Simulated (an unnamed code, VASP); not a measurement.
# BiB: VASP beside the unnamed code

```
CELL_PARAMETERS angstrom
3.86558 -0.06108 0.00000
-1.98568 3.37823 0.00000
0.00000 0.00000 6.37545
ATOMIC_POSITIONS crystal
B 0.33473 0.66652 0.00023
B 0.66527 0.33348 0.50023
Bi 0.33676 0.66704 0.37477
Bi 0.66324 0.33296 0.87477
```

Change from the starting cell: shear_xy strain -3.2%.

Alike in both runs: task single point; functional PBE; k mesh 12 × 12 × 4; occupations fermi-dirac, width 0.02 eV; no spin polarisation.

```csv
,VASP,unnamed code
version,VASP 6.6.1,unnamed code
potentials or method,"VASP PAW PBE potentials, release 64 (B, Bi_d)","plane waves, PAW"
plane-wave cutoff (eV),520,420
valence electrons in the cell,36,36
```

```csv
,VASP,unnamed code,unnamed code less VASP
pressure (GPa),1.3,1.3,+0.05
"traceless stress, the component that is largest in VASP (GPa)",2.12,2.12,+0.001
rms of the force components (eV/Å),0.007,0.007,+0.0004
```

Atom by atom the forces differ by 0.001 eV/Å (rms over components).

Spin-orbit coupling is off throughout.
